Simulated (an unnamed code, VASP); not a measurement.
# Two plane-wave programs on LaMg3

```xyz
4
Lattice="4.7527 0.0000 0.0000 0.0000 4.7527 0.0000 0.0000 0.0000 4.9669" Properties=species:S:1:pos:R:3 pbc="T T T"
La    0.2000    0.0000    0.0000
Mg    2.3763    0.0000    2.4834
Mg    2.3763    2.3763    0.0000
Mg    0.0000    2.3763    2.4834
```

Alike in both runs: task single point; functional LDA; k mesh 5 × 5 × 5; no spin polarisation.

```csv
,VASP,unnamed code
version,VASP 6.6.1,unnamed code
potentials or method,"VASP PAW LDA potentials, release 64 (La, Mg)","plane waves, PAW"
plane-wave cutoff (eV),520,420
occupations,"methfessel-paxton of order 1, width 0.15 eV","cold, width 0.15 eV"
valence electrons in the cell,17,41
```

|  | VASP | unnamed code | unnamed code less VASP |
| --- | --- | --- | --- |
| rms of the force components (eV/Å) | 0.315 | 0.312 | -0.0030 |

LDA's correlation is that of Perdew and Zunger in VASP and of Perdew and Wang (1992) in the unnamed code. Atom by atom the forces differ by 0.003 eV/Å (rms over components). VASP's potentials hold 17 valence electrons a cell and the unnamed code's 41, so a difference there can come from the potentials and not from the codes.

Spin-orbit coupling is off throughout.
